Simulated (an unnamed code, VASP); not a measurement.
# Two plane-wave programs on La

INCAR

```
SYSTEM = La
PREC = Accurate
ENCUT = 520
EDIFF = 1E-7
ISMEAR = -1
SIGMA = 0.1
LREAL = .FALSE.
LASPH = .TRUE.
NELM = 80
ALGO = Normal
ISIF = 2
LWAVE = .FALSE.
LCHARG = .TRUE.
GGA = RE
LELF = .TRUE.
LVHAR = .TRUE.
NBANDS = 12
```

KPOINTS

```
regular mesh
0
G
  12 12 12
  0 0 0
```

Contents of POSCAR:

```
La
1.0
   -2.1713370850      2.1713370850      2.1713370850
    2.1713370850     -2.1713370850      2.1713370850
    2.1713370850      2.1713370850     -2.1713370850
La
1
Direct
    0.0000000000      0.0000000000      0.0000000000
```

Input for the unnamed code:

```yaml
crystal:
  lattice:
    - [-2.171337085, 2.171337085, 2.171337085]
    - [2.171337085, -2.171337085, 2.171337085]
    - [2.171337085, 2.171337085, -2.171337085]
  atoms:
    - { symbol: La, position: [0.0, 0.0, 0.0] }
hamiltonian:
  xc: revpbe
  pseudopotentials:
    kind: paw
    paw:
      La: "pseudopotentials/La.paw"
basis:
  ecutwfc: 420
  fft_grid_basis: typed
kpoints:
  mp_grid: { grid: [12, 12, 12], shift: [0, 0, 0] }
magnetization:
  spin_polarized: false
scf:
  occupations: { method: fermi_dirac, width: 0.1 }
  lower_state_search: "off"
output:
  stress: true
```

Alike in both runs: task single point; functional revPBE; k mesh 12 × 12 × 12; occupations fermi-dirac, width 0.1 eV; no spin polarisation.

|  | VASP | unnamed code |
| --- | --- | --- |
| version | VASP 6.6.1 | unnamed code |
| potentials or method | VASP PAW PBE potentials, release 64 (La) | plane waves (420 eV) with PAW, scalar-relativistic |
| plane-wave cutoff (eV) | 520 | 420 |
| valence electrons in the cell | 11 | 11 |

```csv
,VASP,unnamed code,unnamed code less VASP
pressure (GPa),-0.9,-0.9,-0.02
```

VASP's potentials were made for PBE, not for revPBE.

Spin-orbit coupling is off throughout.
